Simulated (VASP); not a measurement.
# SiC (F-43m) in VASP: further runs

Runs on SiC. Level: PBE. Tasks: vibrations by perturbation theory.

All numbers are computed with VASP 6.6.1; they aren't measurements. Logs are shortened: lines on timing, memory, paths and dates and some standing lists are left out, and cuts for length are marked.

## (1) The cell of the first run

The structure is cubic, space group F-43m (No. 216). Conventional cell: a = 4.350 Å, b = 4.350 Å, c = 4.350 Å, α = 90.00°, β = 90.00°, γ = 90.00°. Si (site symmetry -43m) has 4 C at 1.88 Å within 2.5 Å. C (site symmetry -43m) has 4 Si at 1.88 Å within 2.5 Å.

## (2) Vibrations by perturbation theory, PBE (10.29 Å³/atom)

File INCAR:

```
  ALGO = Normal
  EDIFF = 1E-8
  ENCUT = 600
  GGA = PE
  GGA_COMPAT = F
  IBRION = 8
  ISIF = 2
  ISMEAR = 0
  LASPH = T
  LCHARG = F
  LEPSILON = T
  LREAL = F
  LWAVE = F
  NBANDS = 11
  NELM = 120
  NSW = 1
  PREC = Accurate
  SIGMA = 0.01
```

File KPOINTS:

```
k-points
0
Gamma
  10 10 10
```

File POSCAR:

```
SiC
1.0
    0.0000000000      2.1751745497      2.1751745497
    2.1751745497      0.0000000000      2.1751745497
    2.1751745497      2.1751745497      0.0000000000
Si C
1 1
Direct
    0.0000000000      0.0000000000      0.0000000000
    0.2500000000      0.2500000000      0.2500000000
```

Potentials or basis: VASP PAW PBE potentials, release 64 (Si, C).

The run is started by

```bash
> cat potpaw_PBE.64/Si/POTCAR potpaw_PBE.64/C/POTCAR > POTCAR
> mpirun -np 1 vasp_std > vasp.out
```

OUTCAR:

```text
EDIFF = 1E-8
   ENCUT = 600
   GGA = PE
   IBRION = 8
   ISIF = 2
   ISMEAR = 0
   LASPH = T
   LEPSILON = T
   LREAL = F
   NELM = 120
   NSW = 1
   PREC = Accurate

 ion  position               nearest neighbor table
   1  0.000  0.000  0.000-   2 1.88   2 1.88   2 1.88   2 1.88
   2  0.250  0.250  0.250-   1 1.88   1 1.88   1 1.88   1 1.88

  LATTYP: Found a face centered cubic cell.
 ALAT       =     4.3503490994

  Lattice vectors:

 A1 = (   0.0000000000,   2.1751745497,   2.1751745497)
 A2 = (   2.1751745497,   0.0000000000,   2.1751745497)
 A3 = (   2.1751745497,   2.1751745497,   0.0000000000)

Analysis of symmetry for initial positions (statically):
=====================================================================
 Subroutine PRICEL returns:
 Original cell was already a primitive cell.

 Routine SETGRP: Setting up the symmetry group for a
 face centered cubic supercell.

 Subroutine GETGRP returns: Found 24 space group operations
 (whereof 24 operations were pure point group operations)
 out of a pool of 48 trial point group operations.

The static configuration has the point symmetry T_d .

Analysis of symmetry for dynamics (positions and initial velocities):
=====================================================================
 Subroutine PRICEL returns:
 Original cell was already a primitive cell.

 Routine SETGRP: Setting up the symmetry group for a
 face centered cubic supercell.

 Subroutine GETGRP returns: Found 24 space group operations
 (whereof 24 operations were pure point group operations)
 out of a pool of 48 trial point group operations.

The dynamic configuration has the point symmetry T_d .

 Subroutine INISYM returns: Found 24 space group operations
 (whereof 24 operations are pure point group operations),
 and found     1 'primitive' translations

----------------------------------------------------------------------------------------

                                     Primitive cell

  volume of cell :      20.5832

  direct lattice vectors                    reciprocal lattice vectors
     0.000000000  2.175174550  2.175174550    -0.229866610  0.229866610  0.229866610
     2.175174550  0.000000000  2.175174550     0.229866610 -0.229866610  0.229866610
     2.175174550  2.175174550  0.000000000     0.229866610  0.229866610 -0.229866610

  length of vectors
     3.076161349  3.076161349  3.076161349     0.398140648  0.398140648  0.398140648

  position of ions in fractional coordinates (direct lattice)
     0.000000000  0.000000000  0.000000000
     0.250000000  0.250000000  0.250000000

  ion indices of the primitive-cell ions
   primitive index   ion index
                 1           1
                 2           2

----------------------------------------------------------------------------------------

 KPOINTS: k-points

Automatic generation of k-mesh.
 Grid dimensions read from file:
 generate k-points for:   10   10   10

 Generating k-lattice:

[... 484 lines left out ...]
 ------------------------------------------------------

 Free energy of the ion-electron system (eV)
  ---------------------------------------------------
  ---------------------------------------------------
  free energy    TOTEN  =        -0.36683496 eV

  energy without entropy =       -0.36683496

------------------------ aborting loop because EDIFF is reached ----------------------------------------

--------------------------------------- Ionic step        2  -------------------------------------------

------------------------ aborting loop because EDIFF is reached ----------------------------------------

--------------------------------------- Ionic step        3  -------------------------------------------

------------------------ aborting loop because EDIFF is reached ----------------------------------------

 PIEZOELECTRIC TENSOR FIELD DIRECTION 3  (e Angst)
 -----------------------------------------------------------------------------
    -0.00062 -1.27492  0.00000           ( -0.00000 -0.05388  0.00000)
    -1.27492 -0.00062  0.00000           ( -0.05388 -0.00000  0.00000)
     0.00000  0.00000  0.00074           (  0.00000  0.00000 -0.00000)

 PIEZOELECTRIC TENSOR FIELD DIRECTION 3  (C/m^2)
 -----------------------------------------------------------------------------
    -0.00049 -0.99239  0.00000
    -0.99239 -0.00049  0.00000
     0.00000  0.00000  0.00058

--------------------------------------- Ionic step        4  -------------------------------------------

------------------------ aborting loop because EDIFF is reached ----------------------------------------

[... ionic steps 5 to 6 ...]

--------------------------------------- Ionic step        7  -------------------------------------------

 Free energy of the ion-electron system (eV)
  ---------------------------------------------------
  ---------------------------------------------------
  free energy    TOTEN  =        -0.12541090 eV

  energy without entropy =       -0.12541090

------------------------ aborting loop because EDIFF is reached ----------------------------------------

 INTERNAL STRAIN TENSOR  FOR ION    2  DIRECTION 1   (eV/Angst):
 -----------------------------------------------------------------------------
    -0.00793  0.00000  0.00000
     0.00000  0.00341 -8.57132
     0.00000 -8.57132  0.00341

 MACROSCOPIC STATIC DIELECTRIC TENSOR (including local field effects in DFT)
 ------------------------------------------------------
           6.985025    -0.000000    -0.000000
           0.000000     6.985025    -0.000000
           0.000000     0.000000     6.985025
 ------------------------------------------------------

 PIEZOELECTRIC TENSOR (including local field effects)  for field in x, y, z        (e  Angst)
          XX          YY          ZZ          XY          YZ          ZX
  --------------------------------------------------------------------------------
  x    -0.00000     0.00000    -0.00000     0.00000    -1.27241     0.00000
  y     0.00000    -0.00000    -0.00000     0.00000     0.00000    -1.27241
  z     0.00000     0.00000    -0.00000    -1.27241     0.00000     0.00000

 PIEZOELECTRIC TENSOR (including local field effects)  for field in x, y, z        (C/m^2)
          XX          YY          ZZ          XY          YZ          ZX
  --------------------------------------------------------------------------------
  x    -0.00000     0.00000    -0.00000     0.00000    -0.99044     0.00000
  y     0.00000    -0.00000    -0.00000     0.00000     0.00000    -0.99044
  z     0.00000     0.00000    -0.00000    -0.99044     0.00000     0.00000

 BORN EFFECTIVE CHARGES (including local field effects) (in |e|, cummulative output)
 ---------------------------------------------------------------------------------
 ion    1
    1     2.69942     0.00000     0.00000
    2     0.00000     2.69942     0.00000
    3     0.00000     0.00000     2.69942
 ion    2
    1    -2.69942     0.00000     0.00000
    2     0.00000    -2.69942     0.00000
    3     0.00000     0.00000    -2.69942

 INTERNAL STRAIN TENSOR FOR ION    2 for displacements in x,y,z  (eV/Angst):
          X           Y           Z          XY          YZ          ZX
  --------------------------------------------------------------------------------
  x    -0.00000     0.00000     0.00000     0.00000    -8.57132     0.00000
  y     0.00000    -0.00000     0.00000     0.00000     0.00000    -8.57132
  z     0.00000     0.00000    -0.00000    -8.57132     0.00000     0.00000

 SECOND DERIVATIVES (NOT SYMMETRIZED)
 ------------------------------------
               1X          1Y          1Z          2X          2Y          2Z
  1X   -19.429002    0.000000    0.000000   19.429002    0.000000    0.000000
  1Y     0.000000  -19.429002    0.000000    0.000000   19.429002    0.000000
  1Z     0.000000    0.000000  -19.429002    0.000000    0.000000   19.429002
  2X    19.431467    0.000000    0.000000  -19.431467    0.000000    0.000000
  2Y     0.000000   19.431467    0.000000    0.000000  -19.431467    0.000000
  2Z     0.000000    0.000000   19.431467    0.000000    0.000000  -19.431467

 Eigenvectors and eigenvalues of the dynamical matrix
 ----------------------------------------------------

   1 f  =   23.758499 THz   149.279049 2PiTHz  792.498210 cm-1    98.257211 meV
             X         Y         Z           dx          dy          dz
      0.000000  0.000000  0.000000    -0.162497   -0.522613    0.000000
      1.087587  1.087587  1.087587     0.248496    0.799200    0.000000
[... 21 lines left out ...]
   6 f/i=    0.000690 THz     0.004337 2PiTHz    0.023025 cm-1     0.002855 meV
             X         Y         Z           dx          dy          dz
      0.000000  0.000000  0.000000    -0.408759    0.730333    0.000000
      1.087587  1.087587  1.087587    -0.267296    0.477580    0.000000

--------------------------------------------------------------------------------------------------------

 MACROSCOPIC STATIC DIELECTRIC TENSOR IONIC CONTRIBUTION
 ------------------------------------------------------
           3.296988    -0.000000     0.000000
          -0.000000     3.296988     0.000000
           0.000000     0.000000     3.296988
 ------------------------------------------------------

 ELASTIC MODULI CONTR FROM IONIC RELAXATION (kBar)
 Direction    XX          YY          ZZ          XY          YZ          ZX
 --------------------------------------------------------------------------------
 XX          -0.0000      0.0000      0.0000      0.0000     -0.0000      0.0000
 YY           0.0000     -0.0000      0.0000      0.0000      0.0000     -0.0000
 ZZ           0.0000      0.0000     -0.0000     -0.0000      0.0000      0.0000
 XY           0.0000      0.0000     -0.0000   -270.1092     -0.0000      0.0000
 YZ          -0.0000      0.0000      0.0000     -0.0000   -270.1092      0.0000
 ZX           0.0000     -0.0000      0.0000      0.0000      0.0000   -270.1092
 --------------------------------------------------------------------------------

 PIEZOELECTRIC TENSOR IONIC CONTR  for field in x, y, z        (C/m^2)
          XX          YY          ZZ          XY          YZ          ZX
  --------------------------------------------------------------------------------
  x     0.00000    -0.00000    -0.00000     0.00000     0.88797    -0.00000
  y    -0.00000     0.00000    -0.00000    -0.00000    -0.00000     0.88797
  z    -0.00000    -0.00000     0.00000     0.88797     0.00000     0.00000
```

Run time: 6.7 min. Hardware: 1 thread of Intel Xeon 8481C, shared host; peak memory 0.26 GiB.

What came out:

- Electronic dielectric tensor (diagonal): 6.99
- Born charges (mean of the diagonal): Si +2.70; C -2.70 e
- Highest phonon frequency at Γ, LO-TO splitting left out: 792 cm⁻¹

Phonon frequencies in cm⁻¹ (negative: imaginary):
```
              q point        frequencies
(0.000, 0.000, 0.000)  0 0 0 792 792 792
```

Electronic dielectric tensor:
```
6.99 0.00 0.00
0.00 6.99 0.00
0.00 0.00 6.99
```

Born effective charge tensors (e):
atom 1, Si
```
2.70 0.00 0.00
0.00 2.70 0.00
0.00 0.00 2.70
```
atom 2, C
```
-2.70  0.00  0.00
 0.00 -2.70  0.00
 0.00  0.00 -2.70
```

Caveat: the cell stands under pressure or tension, which shifts response properties.

## (3) Vibrations by perturbation theory, PBE (10.29 Å³/atom)

INCAR is that of step 2.

KPOINTS is that of step 2.

File POSCAR:

```
SiC
1.0
    0.0000000000      2.1751745613      2.1751745613
    2.1751745613      0.0000000000      2.1751745613
    2.1751745613      2.1751745613      0.0000000000
Si C
1 1
Direct
    0.0000000000      0.0000000000      0.0000000000
    0.2500000000      0.2500000000      0.2500000000
```

Potentials or basis: VASP PAW PBE potentials, release 64 (Si, C).

The run is started by

```bash
> cat potpaw_PBE.64/Si/POTCAR potpaw_PBE.64/C/POTCAR > POTCAR
> mpirun -np 1 vasp_std > vasp.out
```

OUTCAR:

```text
EDIFF = 1E-8
   ENCUT = 600
   GGA = PE
   IBRION = 8
   ISIF = 2
   ISMEAR = 0
   LASPH = T
   LEPSILON = T
   LREAL = F
   NELM = 120
   NSW = 1
   PREC = Accurate

 ion  position               nearest neighbor table
   1  0.000  0.000  0.000-   2 1.88   2 1.88   2 1.88   2 1.88
   2  0.250  0.250  0.250-   1 1.88   1 1.88   1 1.88   1 1.88

  LATTYP: Found a face centered cubic cell.
 ALAT       =     4.3503491226

[... 663 lines left out ...]
      0.000000  0.000000  0.000000    -0.000000   -0.547293   -0.000000
      1.087587  1.087587  1.087587     0.000000    0.836941    0.000000
[... 21 lines left out ...]
   6 f/i=    0.000689 THz     0.004332 2PiTHz    0.022998 cm-1     0.002851 meV
             X         Y         Z           dx          dy          dz
      0.000000  0.000000  0.000000     0.004896   -0.421863    0.722827
      1.087587  1.087587  1.087587     0.003202   -0.275865    0.472671

--------------------------------------------------------------------------------------------------------

 MACROSCOPIC STATIC DIELECTRIC TENSOR IONIC CONTRIBUTION
 ------------------------------------------------------
           3.296990    -0.000000     0.000000
          -0.000000     3.296990    -0.000000
           0.000000    -0.000000     3.296990
 ------------------------------------------------------

 ELASTIC MODULI CONTR FROM IONIC RELAXATION (kBar)
 Direction    XX          YY          ZZ          XY          YZ          ZX
 --------------------------------------------------------------------------------
 XX           0.0000      0.0000      0.0000      0.0000      0.0000      0.0000
 YY           0.0000      0.0000      0.0000      0.0000      0.0000      0.0000
 ZZ           0.0000      0.0000      0.0000      0.0000      0.0000      0.0000
 XY           0.0000      0.0000      0.0000   -270.1143      0.0000      0.0000
 YZ           0.0000      0.0000      0.0000      0.0000   -270.1143      0.0000
 ZX           0.0000      0.0000      0.0000      0.0000      0.0000   -270.1143
 --------------------------------------------------------------------------------

 PIEZOELECTRIC TENSOR IONIC CONTR  for field in x, y, z        (C/m^2)
          XX          YY          ZZ          XY          YZ          ZX
  --------------------------------------------------------------------------------
  x     0.00000     0.00000     0.00000     0.00000     0.88798     0.00000
  y     0.00000     0.00000     0.00000    -0.00000    -0.00000     0.88798
  z     0.00000     0.00000     0.00000     0.88798    -0.00000    -0.00000
```

OSZICAR:

```text
N       E                     dE             d eps       ncg     rms          rms(c)
DAV:   1     0.619442053412E+01    0.61944E+01   -0.43417E+03  1066   0.695E+02
DAV:   2    -0.161934615975E+02   -0.22388E+02   -0.21441E+02  1326   0.119E+02
DAV:   3    -0.169227276631E+02   -0.72927E+00   -0.72790E+00  1313   0.178E+01
DAV:   4    -0.169255042280E+02   -0.27766E-02   -0.27763E-02  1167   0.138E+00
[... 147 lines left out ...]
RMM:   8    -0.125410976802E+00   -0.79359E-06   -0.51527E-09  6637   0.107E-04    0.318E-05
RMM:   9    -0.125410897051E+00    0.79751E-07   -0.14098E-08  6540   0.496E-05    0.465E-06
RMM:  10    -0.125410883461E+00    0.13590E-07    0.53904E-09  6767   0.108E-05    0.271E-06
RMM:  11    -0.125410897212E+00   -0.13751E-07    0.93816E-11  5867   0.100E-05    0.346E-07
RMM:  12    -0.125410894595E+00    0.26164E-08    0.93891E-10  4602   0.653E-06    0.883E-08
 Linear response finished
```

stdout:

```text
POSCAR found type information on POSCAR SiC
 POSCAR found :  2 types and       2 ions
 scaLAPACK will be used
 LDA part: xc-table for (Slater+PW92), standard interpolation
 POSCAR, INCAR and KPOINTS ok, starting setup
 FFT: planning ... GRIDC
 FFT: planning ... GRID_SOFT
 FFT: planning ... GRID
 WAVECAR not read
 entering main loop
[... 23 lines left out ...]
  Direction:   3
 dielectric tensor                  component  3 :     1.068     1.506     6.985
 Linear response DOF=           2
 Linear response progress:
 first order change of Fermi-energy  -0.28842E+00
 force on displaced ion       1 direction 1 : -19.429   0.000   0.000
 Born effective charge ion    1 direction 1 :   2.696   0.000   0.000
 Linear response progress:
 first order change of Fermi-energy   0.28506E+00
 force on displaced ion       2 direction 1 : -19.431   0.000   0.000
 Born effective charge ion    2 direction 1 :  -2.704   0.000   0.000
 Born effective charges drift removed
 Linear response finished
```

Run time: 8.7 min. Hardware: 1 thread of AMD EPYC (Zen 3), shared host; peak memory 0.23 GiB.

Results:

```
Electronic dielectric tensor (diagonal)                 : 6.99
Born charges (mean of the diagonal)                     : Si +2.70; C -2.70 e
Highest phonon frequency at Γ, LO-TO splitting left out : 792 cm⁻¹
```

Phonon frequencies in cm⁻¹ (negative: imaginary):
```tsv
q point	frequencies
(0.000, 0.000, 0.000)	0 0 0 792 792 792
```

Electronic dielectric tensor:
```
6.99 0.00 0.00
0.00 6.99 0.00
0.00 0.00 6.99
```

Born effective charge tensors (e):
atom 1, Si
```
2.70 0.00 0.00
0.00 2.70 0.00
0.00 0.00 2.70
```
atom 2, C
```
-2.70  0.00  0.00
 0.00 -2.70  0.00
 0.00  0.00 -2.70
```

Caveat: the cell stands under pressure or tension, which shifts response properties.

(Part 1 of 2 ends here.)
